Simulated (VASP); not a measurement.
Crystal: DyMgF.

```xyz
3
Lattice="2.0105 -2.1387 0.0000 2.0105 2.1387 0.0000 -0.1806 0.0000 6.1954" Properties=species:S:1:pos:R:3 pbc="T T T"
Dy    0.0000    0.0000    0.0000
Mg    1.9202    0.0000    3.0977
F    -0.0903    0.0000    3.0977
```

The cell was generated, and may not be a known phase.

* Program: VASP 6.6.1
* Task: relaxation of cell and atoms
* Functional: PBE
* Potentials or basis: VASP PAW PBE potentials, release 64 (Dy_3, Mg, F), 4f in core
* Cutoff: 600 eV
* k mesh: 7 × 7 × 3
* Occupations: gaussian, width 0.2 eV
* Spin: no spin polarisation

At the start: pressure 9.1 GPa; volume 17.76 Å³/atom.

Q: How do energy, volume and symmetry change on relaxing?

A: Over 10 steps the energy falls by 192.5 meV/atom and the volume is 19.18 Å³/atom (+8.0 %); space group C2/m (No. 12, to 0.1 Å) before, Cmmm (No. 65, to 0.1 Å).

Step by step:
| step | energy change (eV) | largest force (eV/Å) | pressure (GPa) | volume (Å³) |
| --- | --- | --- | --- | --- |
| 1 | 0.0000 | 0.0000 | 9.11 | 53.28 |
| 2 | -0.3944 | 0.0000 | -1.71 | 61.27 |
| 3 | -0.3958 | 0.0000 | -2.25 | 61.88 |
| 4 | -0.4653 | 0.0000 | -1.62 | 60.12 |
| 5 | -0.5409 | 0.0000 | 0.19 | 57.21 |
| 6 | -0.3658 | 0.0000 | 9.41 | 51.12 |
| 7 | -0.5507 | 0.0000 | 0.96 | 56.33 |
| 8 | -0.5526 | 0.0000 | 1.71 | 55.61 |
| 9 | -0.5738 | 0.0000 | 0.69 | 56.88 |
| 10 | -0.5775 | 0.0000 | 0.29 | 57.55 |

Final structure:
```xyz
3
Lattice="2.3099 -2.4161 0.0434 2.3099 2.4161 0.0434 -0.0675 0.0000 5.1549" Properties=species:S:1:pos:R:3 pbc="T T T"
Dy    0.0000    0.0000    0.0000
Mg    2.2761    0.0000    2.6208
F     4.5860    0.0000    2.6642
```

Caveat: a cell axis changed by over 15 % at a fixed basis, so the end point is rough; the run has no spin polarisation.

Cost: the PBE cell relaxation behind this (3 atoms in its input) took 2.9 min of wall time on one MPI rank of Intel Xeon Platinum 8488C (Sapphire Rapids). The command was `mpirun -np 1 vasp_std > vasp.out`. The host was shared, so the time is rough.
